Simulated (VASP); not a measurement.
# LiH (Fm-3m) in VASP: a series of runs

LiH is run at these levels: PBEsol, PBE; tasks: single point, relaxation of cell and atoms.

All numbers are computed with VASP 6.6.1; they aren't measurements. Logs are shortened: lines on timing, memory, paths and dates and some standing lists are left out, and cuts for length are marked.

**1. The cell of the first run**

Symmetry: Fm-3m, No. 225, cubic system. The conventional cell has a = 4.018 Å, b = 4.018 Å, c = 4.018 Å, α = 90.00°, β = 90.00°, γ = 90.00°. Within 2.7 Å of Li (site symmetry m-3m) lie 6 H at 2.01 Å. H (site symmetry m-3m) has 6 Li at 2.01 Å within 2.7 Å.

**2. Single point, PBEsol**

The input, INCAR:

```
ALGO = Normal
EDIFF = 1E-6
ENCUT = 750
GGA = PS
GGA_COMPAT = False
ISIF = 2
ISMEAR = -1
LASPH = True
LCHARG = False
LREAL = False
LWAVE = False
NBANDS = 9
NELM = 120
PREC = Accurate
SIGMA = 0.05
```

The input, KPOINTS:

```
k-points
0
Gamma
  11 11 11
```

The input, POSCAR:

```
LiH
1.0
    0.0000000000      2.0092229770      2.0092229770
    2.0092229770      0.0000000000      2.0092229770
    2.0092229770      2.0092229770      0.0000000000
Li H
1 1
Direct
    0.0000000000      0.0000000000      0.0000000000
    0.5000000000      0.5000000000      0.5000000000
```

Potentials or basis: VASP PAW PBE potentials, release 64 (Li_sv, H).

Started as:

```
$ cat potpaw_PBE.64/Li_sv/POTCAR potpaw_PBE.64/H/POTCAR > POTCAR
$ mpirun -np 1 vasp_std > vasp.out
```

OUTCAR:

```text
EDIFF = 1E-6
   ENCUT = 750
   GGA = PS
   ISIF = 2
   ISMEAR = -1
   LASPH = True
   LREAL = False
   NELM = 120
   PREC = Accurate

 ion  position               nearest neighbor table
   1  0.000  0.000  0.000-
   2  0.500  0.500  0.500-

  LATTYP: Found a face centered cubic cell.
 ALAT       =     4.0184459540

  Lattice vectors:

 A1 = (   0.0000000000,   2.0092229770,   2.0092229770)
 A2 = (   2.0092229770,   0.0000000000,   2.0092229770)
 A3 = (   2.0092229770,   2.0092229770,   0.0000000000)

Analysis of symmetry for initial positions (statically):
=====================================================================
 Subroutine PRICEL returns:
 Original cell was already a primitive cell.

 Routine SETGRP: Setting up the symmetry group for a
 face centered cubic supercell.

 Subroutine GETGRP returns: Found 48 space group operations
 (whereof 48 operations were pure point group operations)
 out of a pool of 48 trial point group operations.

The static configuration has the point symmetry O_h .

Analysis of symmetry for dynamics (positions and initial velocities):
=====================================================================
 Subroutine PRICEL returns:
 Original cell was already a primitive cell.

 Routine SETGRP: Setting up the symmetry group for a
 face centered cubic supercell.

 Subroutine GETGRP returns: Found 48 space group operations
 (whereof 48 operations were pure point group operations)
 out of a pool of 48 trial point group operations.

The dynamic configuration has the point symmetry O_h .

 Subroutine INISYM returns: Found 48 space group operations
 (whereof 48 operations are pure point group operations),
 and found     1 'primitive' translations

----------------------------------------------------------------------------------------

                                     Primitive cell

  volume of cell :      16.2224

  direct lattice vectors                    reciprocal lattice vectors
     0.000000000  2.009222977  2.009222977    -0.248852420  0.248852420  0.248852420
     2.009222977  0.000000000  2.009222977     0.248852420 -0.248852420  0.248852420
     2.009222977  2.009222977  0.000000000     0.248852420  0.248852420 -0.248852420

  length of vectors
     2.841470384  2.841470384  2.841470384     0.431025035  0.431025035  0.431025035

  position of ions in fractional coordinates (direct lattice)
     0.000000000  0.000000000  0.000000000
     0.500000000  0.500000000  0.500000000

  ion indices of the primitive-cell ions
   primitive index   ion index
                 1           1
                 2           2

----------------------------------------------------------------------------------------

 KPOINTS: k-points

Automatic generation of k-mesh.
 Grid dimensions read from file:
 generate k-points for:   11   11   11

 Generating k-lattice:

  Cartesian coordinates                     Fractional coordinates (reciprocal lattice)
    -0.022622947  0.022622947  0.022622947     0.090909091  0.000000000  0.000000000
     0.022622947 -0.022622947  0.022622947     0.000000000  0.090909091  0.000000000
     0.022622947  0.022622947 -0.022622947     0.000000000  0.000000000  0.090909091

  Length of vectors
     0.039184094  0.039184094  0.039184094

  Shift w.r.t. Gamma in fractional coordinates (k-lattice)
     0.000000000  0.000000000  0.000000000

 Subroutine IBZKPT returns following result:
 ===========================================

 Found     56 irreducible k-points:

 Following reciprocal coordinates:
            Coordinates               Weight
  0.000000  0.000000  0.000000      1.000000
  0.090909  0.000000  0.000000      8.000000
  0.181818  0.000000  0.000000      8.000000
  0.272727  0.000000  0.000000      8.000000
  0.363636  0.000000  0.000000      8.000000
  0.454545  0.000000  0.000000      8.000000
[... 16 lines left out ...]
 -0.272727  0.181818  0.000000     24.000000
 -0.181818  0.181818  0.000000     12.000000
 [... further k-points ...]
   k-points           NKPTS =     56   k-points in BZ     NKDIM =     56   number of bands    NBANDS=      9
   number of dos      NEDOS =    301   number of ions     NIONS =      2
   total plane-waves  NPLWV =  21952
   dimension x,y,z NGX =    28 NGY =   28 NGZ =   28
   dimension x,y,z NGXF=    56 NGYF=   56 NGZF=   56
   ions per type =               1   1
   NGX,Y,Z   is equivalent  to a cutoff of  16.38, 16.38, 16.38 a.u.
   NGXF,Y,Z  is equivalent  to a cutoff of  32.76, 32.76, 32.76 a.u.
 SYSTEM =  unknown system
   PREC   = accura    normal or accurate (medium, high low for compatibility)
   ISTART =      0    job   : 0-new  1-cont  2-samecut
   ICHARG =      2    charge: 1-file 2-atom 10-const
   ISPIN  =      1    spin polarized calculation?
   LNONCOLLINEAR =      F non collinear calculations
   LSORBIT =      F    spin-orbit coupling
   LASPH  =      T    aspherical Exc in radial PAW
   ENCUT  =  750.0 eV  55.12 Ry    7.42 a.u.   6.34  6.34  6.34*2*pi/ulx,y,z
   NELM   =    120;   NELMIN=  2; NELMDL= -5     # of ELM steps
   EDIFF  = 0.1E-05   stopping-criterion for ELM
   LREAL  =      F    real-space projection
   EDIFFG = 0.1E-04   stopping-criterion for IOM
   NSW    =      0    number of steps for IOM
   IBRION =     -1    ionic relax: 0-MD 1-quasi-New 2-CG
   NFREE  =      0    steps in history (QN), initial steepest desc. (CG)
   ISIF   =      2    stress and relaxation
   ISYM   =      2    0-nonsym 1-usesym 2-fastsym
   POTIM  = 0.5000    time-step for ionic-motion
   TEBEG  =    0.0;   TEEND  =   0.0 temperature during run
   PSTRESS=    0.0 pullay stress
   NELECT =       4.0000    total number of electrons
   NUPDOWN=      -1.0000    fix difference up-down
   EMIN   =  10.00;   EMAX   =-10.00  energy-range for DOS
   EFERMI =   0.00;   METHOD = LEGACY
   ISMEAR =    -1;   SIGMA  =   0.05  broadening in eV -4-tet -1-fermi 0-gaus
   EFERMI_NEDOS =   21; number of points for ismear=-14 and -15
   IALGO  =     38    algorithm
   IMIX   =      4    mixing-type and parameters
     AMIX     =   0.40;   BMIX     =  1.00
     AMIX_MAG =   1.60;   BMIX_MAG =  1.00
  volume/ion in A,a.u.               =       8.11        54.74
  Fermi-wavevector in a.u.,A,eV,Ry     =   1.026573  1.939943 14.338541  1.053853
  Thomas-Fermi vector in A             =   2.160473
   LORBIT       =      0    0 simple, 1 ext, 2 COOP (PROOUT), +10 PAW based schemes
   GGA     = PS    functional components
   LHFCALC =     F    Hartree Fock is set to
   AEXX    =    0.0000 exact exchange contribution
   IVDW    =     0    specifies the selected vdW correction
   LEPSILON=     F    determine dielectric tensor
   LRPA    =     F    only Hartree local field effects (RPA)
 non-spin polarized calculation
  energy-cutoff  :      750.00
  volume of cell :       16.22
 maximum number of plane-waves:       769
 NGX is ok and might be reduce to    28

 number of electron       4.0000000 magnetization

 Free energy of the ion-electron system (eV)
  ---------------------------------------------------
  ext. energy  EPLUGINS =         0.00000000
  ---------------------------------------------------
  free energy    TOTEN  =        -6.12004117 eV

  energy without entropy =       -6.12004117  energy(sigma->0) =       -6.12004117

 E-fermi :   1.2885     XC(G=0):  -8.5883

 val. band max:        0.0737461461   @ k =  -0.4545   0.4545   0.0000
 cond. band min:       3.0248163525   @ k =  -0.4545   0.4545   0.0000
 fundamental gap:      2.9510702065
 Fermi energy:         1.2884651686

 k-point     1 :       0.0000    0.0000    0.0000
  band No.  band energies     occupation
      1     -43.5783      2.00000
      2      -5.4037      2.00000
      3      16.1127      0.00000
      4      17.7769      0.00000
      5      17.7769      0.00000
      6      17.7769      0.00000
      7      22.3717      0.00000
      8      22.3717      0.00000
      9      22.3717      0.00000

 k-point     2 :       0.0909    0.0000    0.0000
  band No.  band energies     occupation
      1     -43.5745      2.00000
      2      -5.2567      2.00000
      3      14.8335      0.00000
      4      16.9339      0.00000
      5      17.4383      0.00000
      6      17.4383      0.00000
      7      21.7878      0.00000
      8      23.0866      0.00000
      9      23.0866      0.00000

 k-point     3 :       0.1818    0.0000    0.0000
  band No.  band energies     occupation
      1     -43.5642      2.00000
      2      -4.8252      2.00000
      3      11.8956      0.00000
      4      15.7889      0.00000
      5      16.8487      0.00000
      6      16.8487      0.00000
      7      22.4344      0.00000
      8      23.4182      0.00000
      9      23.4182      0.00000

 k-point     4 :       0.2727    0.0000    0.0000
  band No.  band energies     occupation
      1     -43.5507      2.00000
      2      -4.1432      2.00000
      3       8.9191      0.00000
      4      14.7892      0.00000
      5      16.4304      0.00000
      6      16.4304      0.00000
      7      21.5333      0.00000
      8      21.5333      0.00000
      9      23.7354      0.00000
[... 205 lines left out ...]
 k-point    22 :      -0.3636    0.1818    0.0000
  band No.  band energies     occupation
      1     -43.5268      2.00000
      2      -2.2224      2.00000
      3       5.5380      0.00000
      4       9.6215      0.00000
      5      14.6541      0.00000
      6      15.6207      0.00000
      7      22.3105      0.00000
      8      24.9089      0.00000
      9      26.8209      0.00000

 k-point    23 :      -0.2727    0.1818    0.0000
  band No.  band energies     occupation
      1     -43.5350      2.00000
      2      -3.0453      2.00000
      3       7.4816      0.00000
      4       9.7513      0.00000
      5      15.7364      0.00000
      6      15.9703      0.00000
      7      21.8389      0.00000
      8      24.6597      0.00000
      9      26.0657      0.00000

 k-point    24 :      -0.1818    0.1818    0.0000
  band No.  band energies     occupation
      1     -43.5463      2.00000
      2      -3.8722      2.00000
      3      10.1952      0.00000
      4      10.2065      0.00000
      5      16.0643      0.00000
      6      17.4803      0.00000
      7      21.4071      0.00000
      8      23.2000      0.00000
      9      24.8315      0.00000

 [... further k-points ...]

------------------------ aborting loop because EDIFF is reached ----------------------------------------

  FORCE on cell =-STRESS in cart. coord.  units (eV):
  Direction    XX          YY          ZZ          XY          YZ          ZX
  --------------------------------------------------------------------------------------
  -------------------------------------------------------------------------------------
  Total       -0.1125793     -0.1125793     -0.1125793      0.0000000      0.0000000      0.0000000
  in kB      -11.1187176    -11.1187176    -11.1187176      0.0000000      0.0000000      0.0000000
  external PRESSURE =     -11.1187176 kB  Pullay stress =       0.0000000 kB

 VOLUME and BASIS-vectors are now :
 -----------------------------------------------------------------------------
  energy-cutoff  :      750.00
  volume of cell :       16.22
      direct lattice vectors                 reciprocal lattice vectors
     0.000000000  2.009222977  2.009222977    -0.248852420  0.248852420  0.248852420
     2.009222977  0.000000000  2.009222977     0.248852420 -0.248852420  0.248852420
     2.009222977  2.009222977  0.000000000     0.248852420  0.248852420 -0.248852420

 POSITION                                       TOTAL-FORCE (eV/Angst)
 -----------------------------------------------------------------------------------
      0.00000      0.00000      0.00000         0.000000      0.000000      0.000000
      2.00922      2.00922      2.00922        -0.000000      0.000000     -0.000000
 -----------------------------------------------------------------------------------
    total drift:                                0.000000      0.000000      0.000000

  FREE ENERGIE OF THE ION-ELECTRON SYSTEM (eV)
  ---------------------------------------------------
  free  energy   TOTEN  =        -6.1200411736 eV

  energy  without entropy=       -6.1200411736  energy(sigma->0) =       -6.12004117
```

Run time: 21 s. Hardware: 1 thread of Intel Xeon 8259CL, shared host; peak memory 0.15 GiB.

Results:

```
Free energy            : -6.1200 eV
Pressure               : -1.1 GPa
Band gap on the k mesh : 2.95 eV
```

Caveat: the PAW data sets were made with another functional, which shifts forces and pressure a little; an odd mesh through Γ misses points on the zone boundary, where band edges can lie.

**3. Single point, PBEsol**

This run uses another cell than the first one, of 8.28 Å³/atom.

The input, INCAR:

```
SYSTEM = LiH
  PREC = Accurate
  ENCUT = 750
  EDIFF = 1E-6
  ISMEAR = -1
  SIGMA = 0.05
  LREAL = .FALSE.
  LASPH = .TRUE.
  NELM = 120
  ALGO = Normal
  ISIF = 2
  LWAVE = .FALSE.
  LCHARG = .FALSE.
  GGA = PS
  NBANDS = 9
  GGA_COMPAT = .FALSE.
```

The input, KPOINTS:

```
Automatic mesh
0
G
  11 11 11
  0 0 0
```

The input, POSCAR:

```
LiH
1.0
    0.0000000000      2.0230801250      2.0230801250
    2.0230801250      0.0000000000      2.0230801250
    2.0230801250      2.0230801250      0.0000000000
Li H
1 1
Direct
    0.0000000000      0.0000000000      0.0000000000
    0.5000000000      0.5000000000      0.5000000000
```

Potentials or basis: VASP PAW PBE potentials, release 64 (Li_sv, H).

Started as:

```
$ cat potpaw_PBE.64/Li_sv/POTCAR potpaw_PBE.64/H/POTCAR > POTCAR
$ mpirun -np 1 vasp_std > vasp.out
```

Wall time 21 s (1 thread of Intel Xeon 8259CL, shared host); peak memory 0.15 GiB.

It converged, with:

```yaml
Free_energy: -6.1173 eV
Pressure: -1.8 GPa
Band_gap_on_the_k_mesh: 2.96 eV
```

Levels at points of the mesh, in eV from the valence-band top:
```tsv
k point	band 1	band 2	band 3	band 4	band 5	band 6	band 7
(0.00, 0.00, 0.00)	-43.67	-5.40	15.77	17.50	17.50	17.50	22.05
```

Caveat: the PAW data sets were made with another functional, which shifts forces and pressure a little; an odd mesh through Γ misses points on the zone boundary, where band edges can lie.

**4. Relaxation of cell and atoms, PBE (8.62 Å³/atom)**

This run uses another cell than the first one, of 8.62 Å³/atom.

The input, POSCAR:

```
LiH
1.0
    0.0000000000      2.0502388037      2.0502388037
    2.0502388037      0.0000000000      2.0502388037
    2.0502388037      2.0502388037      0.0000000000
Li H
1 1
Direct
    0.0000000000      0.0000000000      0.0000000000
    0.5000000000      0.5000000000      0.5000000000
```

The input, INCAR.step1:

```
SYSTEM = LiH
GGA = PE
ISMEAR = 0
SIGMA = 0.03
LWAVE = .FALSE.
LCHARG = .FALSE.
NSW = 80
PREC = Accurate
LASPH = .TRUE.
LREAL = .FALSE.
ALGO = Normal
EDIFF = 1E-6
NELM = 120
GGA_COMPAT = .FALSE.
IBRION = 2
ISIF = 3
EDIFFG = -0.005
NELMIN = 4
ENCUT = 750
EFERMI = MIDGAP
POTIM = 0.5
```

The input, INCAR.step3:

```
SYSTEM = LiH
GGA = PE
ISMEAR = 0
SIGMA = 0.03
LWAVE = .FALSE.
LCHARG = .FALSE.
PREC = Accurate
LASPH = .TRUE.
LREAL = .FALSE.
ALGO = Normal
EDIFF = 1E-6
NELM = 120
GGA_COMPAT = .FALSE.
ISIF = 2
ENCUT = 750
EFERMI = MIDGAP
```

The input, KPOINTS:

```
Automatic mesh
0
Gamma
  7 7 7
  0 0 0
```

Started as:

```
$ cat potpaw_PBE.64/Li_sv/POTCAR potpaw_PBE.64/H/POTCAR > POTCAR
$ cp INCAR.step1 INCAR
$ cp POSCAR.step1 POSCAR
$ mpirun -np 1 vasp_std > vasp.out
$ cp CONTCAR POSCAR
$ mpirun -np 1 vasp_std > vasp.out
$ cp CONTCAR POSCAR
$ cp INCAR.step3 INCAR
$ mpirun -np 1 vasp_std > vasp.out
```

It took 14 s on 1 thread of Intel Xeon 6975P-C (Granite Rapids), shared host; peak memory 0.14 GiB.

It converged, with:

- Free energy: -6.1268 eV
- Relaxed volume: 8.01 Å³/atom
- Relaxed cell: a = 2.830 Å, b = 2.830 Å, c = 2.830 Å, α = 60.00°, β = 60.00°, γ = 60.00°
- Space group after relaxing (to 0.1 Å): Fm-3m (No. 225)
- Energy gained by relaxing: 4.4 meV/atom
- Ionic steps: 5
- Pressure after relaxing: -0.1 GPa
- Band gap on the k mesh: 3.48 eV

Step by step:
```tsv
step	energy change (eV)	largest force (eV/Å)	pressure (GPa)	volume (Å³)
1	0.0000	0.0000	-2.40	17.24
2	-0.0042	0.0000	-1.84	16.92
3	-0.0096	0.0000	0.10	15.98
4	-0.0096	0.0000	-0.01	16.03
5	-0.0087	0.0000	-0.06	16.03
```

Final structure:
```
CELL_PARAMETERS angstrom
0.00000 2.00109 2.00109
2.00109 0.00000 2.00109
2.00109 2.00109 0.00000
ATOMIC_POSITIONS crystal
Li 0.00000 0.00000 0.00000
H 0.50000 0.50000 0.50000
```

Levels at points of the mesh, in eV from the valence-band top:
```tsv
k point	band 1	band 2	band 3	band 4	band 5	band 6
(0.00, 0.00, 0.00)	-44.15	-5.33	16.27	18.07	18.07	18.07
```

Caveat: an odd mesh through Γ misses points on the zone boundary, where band edges can lie.

(Continued in part 2 of 2.)
